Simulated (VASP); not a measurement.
# Re (Im-3m) in VASP: single point with PBE

Aim: the single point of Re with PBE.

Everything below comes from runs of VASP 6.6.1. Logs are shortened: lines on timing, memory, paths and dates and some standing lists are left out, and cuts for length are marked.

## Step 1: The cell of the first run

The structure is cubic, space group Im-3m (No. 229). The conventional cell has a = 3.113 Å, b = 3.113 Å, c = 3.113 Å, α = 90.00°, β = 90.00°, γ = 90.00°. Within 3.6 Å of Re (site symmetry m-3m) lie 14 Re at 2.70 to 3.11 Å.

This isn't the form of Re at room conditions, which is hcp.

## Step 2: Single point, PBE, non-collinear spin, zero start, spin-orbit coupling

The input, INCAR:

```
  PREC = Accurate
  ENCUT = 600
  EDIFF = 1E-6
  ISMEAR = -1
  SIGMA = 0.1
  LREAL = F
  LASPH = T
  NELM = 200
  ALGO = Normal
  ISIF = 2
  LWAVE = F
  LCHARG = T
  MAGMOM = 0 0 0
  LORBIT = 11
  LSORBIT = T
  GGA_COMPAT = F
  LORBMOM = T
  LMAXMIX = 4
  GGA = PE
  LVHAR = T
  NBANDS = 18
```

The input, KPOINTS:

```
Automatic mesh
0
Gamma
  14 14 14
```

The input, POSCAR:

```
Re
1.0
   -1.5566957522      1.5566957522      1.5566957522
    1.5566957522     -1.5566957522      1.5566957522
    1.5566957522      1.5566957522     -1.5566957522
Re
1
Direct
    0.0000000000      0.0000000000      0.0000000000
```

Potentials or basis: VASP PAW PBE potentials, release 64 (Re).

Launch:

```sh
$ cat potpaw_PBE.64/Re/POTCAR > POTCAR
$ mpirun -np 1 vasp_ncl > vasp.out
```

OUTCAR:

```text
PREC = Accurate
   ENCUT = 600
   EDIFF = 1E-6
   ISMEAR = -1
   LREAL = F
   LASPH = T
   NELM = 200
   ISIF = 2
   LORBIT = 11
   LSORBIT = T
   GGA = PE

 ion  position               nearest neighbor table
   1  0.000  0.000  0.000-

  LATTYP: Found a body centered cubic cell.
 ALAT       =     3.1133915044

  Lattice vectors:

 A1 = (  -1.5566957522,   1.5566957522,   1.5566957522)
 A2 = (   1.5566957522,  -1.5566957522,   1.5566957522)
 A3 = (   1.5566957522,   1.5566957522,  -1.5566957522)

Analysis of symmetry for initial positions (statically):
=====================================================================
 Subroutine PRICEL returns:
 Original cell was already a primitive cell.

 Routine SETGRP: Setting up the symmetry group for a
 body centered cubic supercell.

 Subroutine GETGRP returns: Found 48 space group operations
 (whereof 48 operations were pure point group operations)
 out of a pool of 48 trial point group operations.

The static configuration has the point symmetry O_h .

Analysis of symmetry for dynamics (positions and initial velocities):
=====================================================================
 Subroutine PRICEL returns:
 Original cell was already a primitive cell.

 Routine SETGRP: Setting up the symmetry group for a
 body centered cubic supercell.

 Subroutine GETGRP returns: Found 48 space group operations
 (whereof 48 operations were pure point group operations)
 out of a pool of 48 trial point group operations.

The dynamic configuration has the point symmetry O_h .

Analysis of structural, dynamic, and magnetic symmetry:
=====================================================================
 Subroutine PRICEL returns:
 Original cell was already a primitive cell.

 Routine SETGRP: Setting up the symmetry group for a
 body centered cubic supercell.

 Subroutine GETGRP returns: Found 48 space group operations
 (whereof 48 operations were pure point group operations)
 out of a pool of 48 trial point group operations.

The overall configuration has the point symmetry O_h .

 Subroutine INISYM returns: Found 48 space group operations
 (whereof 48 operations are pure point group operations),
 and found     1 'primitive' translations

----------------------------------------------------------------------------------------

                                     Primitive cell

  volume of cell :      15.0894

  direct lattice vectors                    reciprocal lattice vectors
    -1.556695752  1.556695752  1.556695752     0.000000000  0.321193142  0.321193142
     1.556695752 -1.556695752  1.556695752     0.321193142  0.000000000  0.321193142
     1.556695752  1.556695752 -1.556695752     0.321193142  0.321193142  0.000000000

  length of vectors
     2.696276135  2.696276135  2.696276135     0.454235698  0.454235698  0.454235698

  position of ions in fractional coordinates (direct lattice)
     0.000000000  0.000000000  0.000000000

  ion indices of the primitive-cell ions
   primitive index   ion index
                 1           1

----------------------------------------------------------------------------------------

 KPOINTS: Automatic mesh

Automatic generation of k-mesh.
 Grid dimensions read from file:
 generate k-points for:   14   14   14

 Generating k-lattice:

  Cartesian coordinates                     Fractional coordinates (reciprocal lattice)
     0.000000000  0.022942367  0.022942367     0.071428571  0.000000000  0.000000000
     0.022942367  0.000000000  0.022942367     0.000000000  0.071428571  0.000000000
     0.022942367  0.022942367  0.000000000     0.000000000  0.000000000  0.071428571

  Length of vectors
     0.032445407  0.032445407  0.032445407

  Shift w.r.t. Gamma in fractional coordinates (k-lattice)
     0.000000000  0.000000000  0.000000000

 Subroutine IBZKPT returns following result:
 ===========================================

 Found    104 irreducible k-points:

 Following reciprocal coordinates:
            Coordinates               Weight
  0.000000  0.000000  0.000000      1.000000
  0.071429  0.000000  0.000000     12.000000
  0.142857  0.000000  0.000000     12.000000
  0.214286  0.000000  0.000000     12.000000
  0.285714  0.000000  0.000000     12.000000
  0.357143  0.000000  0.000000     12.000000
[... 16 lines left out ...]
  0.285714  0.285714  0.000000     24.000000
  0.357143  0.285714 -0.000000     24.000000
 [... further k-points ...]
   k-points           NKPTS =    104   k-points in BZ     NKDIM =    104   number of bands    NBANDS=     18
   number of dos      NEDOS =    301   number of ions     NIONS =      1
   total plane-waves  NPLWV =  13824
   dimension x,y,z NGX =    24 NGY =   24 NGZ =   24
   dimension x,y,z NGXF=    48 NGYF=   48 NGZF=   48
   ions per type =               1
   NGX,Y,Z   is equivalent  to a cutoff of  14.80, 14.80, 14.80 a.u.
   NGXF,Y,Z  is equivalent  to a cutoff of  29.60, 29.60, 29.60 a.u.
 SYSTEM =  unknown system
   PREC   = accura    normal or accurate (medium, high low for compatibility)
   ISTART =      0    job   : 0-new  1-cont  2-samecut
   ICHARG =      2    charge: 1-file 2-atom 10-const
   ISPIN  =      1    spin polarized calculation?
   LNONCOLLINEAR =      T non collinear calculations
   LSORBIT =      T    spin-orbit coupling
   LASPH  =      T    aspherical Exc in radial PAW
   ENCUT  =  600.0 eV  44.10 Ry    6.64 a.u.   5.39  5.39  5.39*2*pi/ulx,y,z
   NELM   =    200;   NELMIN=  2; NELMDL= -5     # of ELM steps
   EDIFF  = 0.1E-05   stopping-criterion for ELM
   LREAL  =      F    real-space projection
   EDIFFG = 0.1E-04   stopping-criterion for IOM
   NSW    =      0    number of steps for IOM
   IBRION =     -1    ionic relax: 0-MD 1-quasi-New 2-CG
   NFREE  =      0    steps in history (QN), initial steepest desc. (CG)
   ISIF   =      2    stress and relaxation
   ISYM   =      2    0-nonsym 1-usesym 2-fastsym
   POTIM  = 0.5000    time-step for ionic-motion
   TEBEG  =    0.0;   TEEND  =   0.0 temperature during run
   PSTRESS=    0.0 pullay stress
   NELECT =       7.0000    total number of electrons
   NUPDOWN=      -1.0000    fix difference up-down
   EMIN   =  10.00;   EMAX   =-10.00  energy-range for DOS
   EFERMI =   0.00;   METHOD = LEGACY
   ISMEAR =    -1;   SIGMA  =   0.10  broadening in eV -4-tet -1-fermi 0-gaus
   EFERMI_NEDOS =   21; number of points for ismear=-14 and -15
   IALGO  =     38    algorithm
   IMIX   =      4    mixing-type and parameters
     AMIX     =   0.40;   BMIX     =  1.00
     AMIX_MAG =   1.60;   BMIX_MAG =  1.00
  volume/ion in A,a.u.               =      15.09       101.83
  Fermi-wavevector in a.u.,A,eV,Ry     =   1.267313  2.394874 21.852064  1.606081
  Thomas-Fermi vector in A             =   2.400467
   LORBIT       =     11    0 simple, 1 ext, 2 COOP (PROOUT), +10 PAW based schemes
   GGA     = PE    functional components
   LHFCALC =     F    Hartree Fock is set to
   AEXX    =    0.0000 exact exchange contribution
   IVDW    =     0    specifies the selected vdW correction
   LEPSILON=     F    determine dielectric tensor
   LRPA    =     F    only Hartree local field effects (RPA)
  energy-cutoff  :      600.00
  volume of cell :       15.09
 maximum number of plane-waves:      1062
 NGX is ok and might be reduce to    24

 number of electron       7.0000000 magnetization       0.0000000      0.0000000      0.0000000

 number of electron       7.0000000 magnetization      -0.0000000     -0.0000000      0.0000000

 number of electron       7.0000000 magnetization       0.0000000      0.0000000     -0.0000000

 Free energy of the ion-electron system (eV)
  ---------------------------------------------------
  ext. energy  EPLUGINS =         0.00000000
  ---------------------------------------------------
  free energy    TOTEN  =       -12.44199707 eV

  energy without entropy =      -12.40608345  energy(sigma->0) =      -12.42404026

 E-fermi :   8.5185     XC(G=0): -13.5908

 val. band max:        8.4984027237   @ k =   0.1429   0.0714   0.0000
 cond. band min:       8.5258108655   @ k =   0.2143   0.2143   0.0000
 fundamental gap:      0.0274081418
 Fermi energy:         8.5184633259

 k-point     1 :       0.0000    0.0000    0.0000
  band No.  band energies     occupation
      1      -2.1013      1.00000
      2      -2.1013      1.00000
      3       5.6150      1.00000
      4       5.6150      1.00000
      5       5.6150      1.00000
      6       5.6150      1.00000
[... 10 lines left out ...]
     17      23.9934      0.00000
     18      23.9934      0.00000

 k-point     2 :       0.0714    0.0000    0.0000
  band No.  band energies     occupation
      1      -1.8591      1.00000
      2      -1.8591      1.00000
      3       5.5419      1.00000
      4       5.5419      1.00000
      5       5.6861      1.00000
      6       5.6861      1.00000
[... 10 lines left out ...]
     17      24.4953      0.00000
     18      24.4953      0.00000

 k-point     3 :       0.1429    0.0000    0.0000
  band No.  band energies     occupation
      1      -1.1755      1.00000
      2      -1.1755      1.00000
      3       5.2681      1.00000
      4       5.2681      1.00000
      5       5.6226      1.00000
      6       5.6226      1.00000
[... 10 lines left out ...]
     17      25.5896      0.00000
     18      25.5896      0.00000

 k-point     4 :       0.2143    0.0000    0.0000
  band No.  band energies     occupation
      1      -0.2054      1.00000
      2      -0.2054      1.00000
      3       4.8299      1.00000
      4       4.8299      1.00000
      5       5.4127      1.00000
      6       5.4127      1.00000
[... 375 lines left out ...]
      4       3.9743      1.00000
      5       5.7275      1.00000
      6       5.7275      1.00000
[... 10 lines left out ...]
     17      24.6685      0.00000
     18      24.6685      0.00000

 k-point    23 :       0.2857    0.2857    0.0000
  band No.  band energies     occupation
      1       2.7902      1.00000
      2       2.7902      1.00000
      3       4.1283      1.00000
      4       4.1283      1.00000
      5       5.1406      1.00000
      6       5.1406      1.00000
[... 10 lines left out ...]
     17      25.2462      0.00000
     18      25.2462      0.00000

 k-point    24 :       0.3571    0.2857   -0.0000
  band No.  band energies     occupation
      1       2.8729      1.00000
      2       2.8729      1.00000
      3       4.2857      1.00000
      4       4.2857      1.00000
      5       5.0339      1.00000
      6       5.0339      1.00000
[... 10 lines left out ...]
     17      25.5935      0.00000
     18      25.5935      0.00000

 [... further k-points ...]

------------------------ aborting loop because EDIFF is reached ----------------------------------------

  FORCE on cell =-STRESS in cart. coord.  units (eV):
  Direction    XX          YY          ZZ          XY          YZ          ZX
  --------------------------------------------------------------------------------------
  -------------------------------------------------------------------------------------
  Total        0.0262946      0.0262946      0.0262946      0.0000000     -0.0000000      0.0000000
  in kB        2.7919363      2.7919363      2.7919363      0.0000000     -0.0000000      0.0000000
  external PRESSURE =       2.7919363 kB  Pullay stress =       0.0000000 kB

 VOLUME and BASIS-vectors are now :
 -----------------------------------------------------------------------------
  energy-cutoff  :      600.00
  volume of cell :       15.09
      direct lattice vectors                 reciprocal lattice vectors
    -1.556695752  1.556695752  1.556695752     0.000000000  0.321193142  0.321193142
     1.556695752 -1.556695752  1.556695752     0.321193142  0.000000000  0.321193142
     1.556695752  1.556695752 -1.556695752     0.321193142  0.321193142  0.000000000

 POSITION                                       TOTAL-FORCE (eV/Angst)
 -----------------------------------------------------------------------------------
      0.00000      0.00000      0.00000         0.000000     -0.000000      0.000000
 -----------------------------------------------------------------------------------
    total drift:                                0.000000      0.000000     -0.000000

  FREE ENERGIE OF THE ION-ELECTRON SYSTEM (eV)
  ---------------------------------------------------
  free  energy   TOTEN  =       -12.4419970657 eV

  energy  without entropy=      -12.4060834491  energy(sigma->0) =      -12.42404026

 orbital moment (x)

 # of ion     p       d       tot
 ----------------------------------------
  1         0.000   0.000   0.000
 ----------------------------------------
            0.000   0.000   0.000

 orbital moment (y)

 # of ion     p       d       tot
 ----------------------------------------
  1         0.000   0.000   0.000
 ----------------------------------------
            0.000   0.000   0.000

 orbital moment (z)

 # of ion     p       d       tot
 ----------------------------------------
  1         0.000   0.000   0.000
 ----------------------------------------
            0.000   0.000   0.000

 Spin-Orbit-Coupling matrix elements

 Ion:    1  E_soc:     -0.6248326
 l=   1
     0.0000000    -0.0392612    -0.0392612
    -0.0392612     0.0000000    -0.0392612
    -0.0392612    -0.0392612     0.0000000
 l=   2
     0.0000000    -0.0124937     0.0000000    -0.0124937    -0.0523839
    -0.0124937     0.0000000    -0.0392879    -0.0124937    -0.0130960
     0.0000000    -0.0392879     0.0000000    -0.0392879     0.0000000
    -0.0124937    -0.0124937    -0.0392879     0.0000000    -0.0130960
    -0.0523839    -0.0130960     0.0000000    -0.0130960     0.0000000
 l=   3
     0.0000000     0.0000000     0.0000000     0.0000000     0.0000000     0.0000000     0.0000000
     0.0000000     0.0000000     0.0000000     0.0000000     0.0000000     0.0000000     0.0000000
     0.0000000     0.0000000     0.0000000     0.0000000     0.0000000     0.0000000     0.0000000
     0.0000000     0.0000000     0.0000000     0.0000000     0.0000000     0.0000000     0.0000000
     0.0000000     0.0000000     0.0000000     0.0000000     0.0000000     0.0000000     0.0000000
     0.0000000     0.0000000     0.0000000     0.0000000     0.0000000     0.0000000     0.0000000
     0.0000000     0.0000000     0.0000000     0.0000000     0.0000000     0.0000000     0.0000000

 total charge

# of ion       s       p       d       tot
------------------------------------------
    1        0.603   0.667   4.764   6.034

 magnetization (x)

# of ion       s       p       d       tot
------------------------------------------
    1        0.000  -0.000   0.000   0.000

 magnetization (y)

# of ion       s       p       d       tot
------------------------------------------
    1       -0.000   0.000   0.000   0.000

 magnetization (z)

# of ion       s       p       d       tot
------------------------------------------
    1       -0.000  -0.000   0.000  -0.000
```

It took 82 s on 1 thread of Intel Xeon (Emerald Rapids), shared host; peak memory 0.23 GiB.

Results:

```yaml
Free_energy: -12.4420 eV
Pressure: 0.3 GPa
Net_moment: 0.00 μB per cell
Valence_electrons_inside_the_program's_atomic_spheres: Re 6.03
```

Moments on the atoms (μB; x, y, z):
```
Re  0.00 0.00 0.00
```
